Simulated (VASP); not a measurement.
A run of VASP 6.6.1:

Contents of INCAR:

```
SYSTEM = CO2
PREC = Accurate
ENCUT = 520
EDIFF = 1E-7
ISMEAR = 0
SIGMA = 0.01
LREAL = .False.
LASPH = .True.
NELM = 80
ALGO = Normal
ISIF = 2
LWAVE = .False.
LCHARG = .True.
GGA = PS
LELF = .True.
LVHAR = .True.
NBANDS = 44
```

The input KPOINTS:

```
Automatic mesh
0
Gamma
  6 6 6
  0 0 0
```

Contents of POSCAR:

```
CO2
1.0
    5.1022201204      0.0000000000      0.0000000000
    0.0000000000      5.1022201204      0.0000000000
    0.0000000000      0.0000000000      5.1022201204
C O
4 8
Direct
    0.0000000000      0.0000000000      0.0000000000
    0.5000000000      0.0000000000      0.5000000000
    0.5000000000      0.5000000000      0.0000000000
    0.0000000000      0.5000000000      0.5000000000
    0.1316374953      0.1316374953      0.1316374953
    0.3683625047      0.8683625047      0.6316374953
    0.6316374953      0.3683625047      0.8683625047
    0.8683625047      0.6316374953      0.3683625047
    0.8683625047      0.8683625047      0.8683625047
    0.6316374953      0.1316374953      0.3683625047
    0.3683625047      0.6316374953      0.1316374953
    0.1316374953      0.3683625047      0.6316374953
```

Potentials or basis: VASP PAW PBE potentials, release 64 (C, O).

Command:

```console
$ cat potpaw_PBE.64/C/POTCAR potpaw_PBE.64/O/POTCAR > POTCAR
$ mpirun -np 1 vasp_std > vasp.out
```

Hardware: 1 thread of Oxide Virtual Turin-like Processor, with other jobs on the host.

Question: Estimate the wall time of this run.

Answer: It took 4.2 min on 1 thread of Oxide Virtual Turin-like Processor, with other jobs on the host, peak memory 0.24 GiB. Counts: scf iterations 14, k points 24.
